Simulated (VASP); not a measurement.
A run of VASP 6.6.1 is set up as follows.

File INCAR:

```
PREC = Accurate
ENCUT = 500
EDIFF = 1E-6
ISMEAR = 0
SIGMA = 0.02
LREAL = False
LASPH = True
NELM = 120
ALGO = Normal
ISIF = 2
LWAVE = False
LCHARG = True
LELF = True
LVHAR = True
NBANDS = 16
GGA_COMPAT = False
```

Contents of KPOINTS:

```
Automatic mesh
0
Gamma
  6 6 6
```

Contents of POSCAR:

```
ZnSe
1.0
   -0.0283380000      2.8196310000      2.8196310000
    2.8196310000     -0.0283380000      2.8196310000
    2.8196310000      2.8196310000     -0.0283380000
Zn Se
1 1
Direct
    0.0000000000      0.0000000000      0.0000000000
    0.2500000000      0.2500000000      0.2500000000
```

Potentials or basis: VASP PAW LDA potentials, release 64 (Zn, Se).

The run is started by

```console
$ cat potpaw_LDA.64/Zn/POTCAR potpaw_LDA.64/Se/POTCAR > POTCAR
$ mpirun -np 1 vasp_std > vasp.out
```

Task: What does it give for the band gap on the k mesh?

Result: 1.03 eV.

Task: What does it give for the pressure?

Result: -3.0 GPa.

Task: Predict the largest force.

Result: 0.085 eV/Å.

Forces in eV/Å, atoms in the order of the input:
```
Zn  -0.049 -0.049 -0.049
Se   0.049  0.049  0.049
```

Caveat: the cell stands under tension. Expect the measured gap to be larger: semilocal functionals such as LDA lack the derivative discontinuity.

Time and hardware: the LDA single point behind this (2 atoms in its input) took 22 s on one MPI rank of AMD EPYC 7R43 (Zen 3). The host was shared with other jobs, which can slow a run.
